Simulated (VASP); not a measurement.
# MgSe: single point with slater exchange, lda correlation

The system is MgSe.

```xyz
2
Lattice="0.0000 2.9423 2.9423 2.9423 0.0000 2.9423 2.9423 2.9423 0.0000" Properties=species:S:1:pos:R:3 pbc="T T T"
Mg    0.0000    0.0000    0.0000
Se    1.4711    1.4711    1.4711
```

- Program: VASP 6.6.1
- Task: single point
- Functional: slater exchange, lda correlation
- Potentials or basis: VASP PAW PBE potentials, release 64 (Mg, Se)
- Cutoff: 600 eV
- k mesh: 5 × 5 × 5
- Occupations: gaussian, width 0.01 eV
- Spin: no spin polarisation

The pressure is -0.2 GPa and the band gap on the k mesh is 2.52 eV.

Levels at points of the mesh, in eV from the valence-band top:
| k point | band 1 | band 2 | band 3 | band 4 | band 5 | band 6 | band 7 | band 8 | band 9 |
| --- | --- | --- | --- | --- | --- | --- | --- | --- | --- |
| (0.00, 0.00, 0.00) | -11.77 | 0.00 | 0.00 | 0.00 | 2.52 | 7.08 | 7.08 | 7.08 | 10.32 |

Wall time 8.8 s on 1 thread of AMD EPYC 7R13 Processor (Zen 3), on a shared host, peak memory 0.17 GiB.

Caveat: the PAW data sets were made with another functional, which shifts forces and pressure a little.
